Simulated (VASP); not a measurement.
A run of VASP 6.6.1:

File INCAR:

```
SYSTEM = CuSe
  PREC = Accurate
  ENCUT = 600
  EDIFF = 1E-6
  ISMEAR = 0
  SIGMA = 0.1
  LREAL = .FALSE.
  LASPH = .TRUE.
  NELM = 200
  ALGO = Normal
  ISIF = 2
  LWAVE = .FALSE.
  LCHARG = .FALSE.
  ISPIN = 2
  MAGMOM = 1 1 0 0
  LORBIT = 11
  LMAXMIX = 4
  GGA = PS
  NBANDS = 29
  GGA_COMPAT = .FALSE.
```

Contents of KPOINTS:

```
regular mesh
0
G
  6 6 4
  0 0 0
```

The input POSCAR:

```
CuSe
1.0
    3.7745799500      0.0000000000      0.0000000000
    0.0000000000      3.7745799500      0.0000000000
    0.0000000000      0.0000000000      5.4383428700
Cu Se
2 2
Direct
    0.0000000000      0.0000000000      0.0000000000
    0.5000000000      0.5000000000      0.0000000000
    0.5000000000      0.0000000000      0.7229964200
    0.0000000000      0.5000000000      0.2770035800
```

Potentials or basis: VASP PAW PBE potentials, release 64 (Cu, Se).

Run with:

```console
$ cat potpaw_PBE.64/Cu/POTCAR potpaw_PBE.64/Se/POTCAR > POTCAR
$ mpirun -np 1 vasp_std > vasp.out
```

Hardware: 1 thread of Intel(R) Xeon(R) Platinum 8259CL CPU @ 2.50GHz (Skylake/Cascade Lake), with other jobs on the host.

**Question.** Estimate the wall time of this run.

**Answer.** Wall time 3.4 min on 1 thread of Intel(R) Xeon(R) Platinum 8259CL CPU @ 2.50GHz (Skylake/Cascade Lake) (shared host), peak memory 0.3 GiB. Counts: scf iterations 16, k points 30.
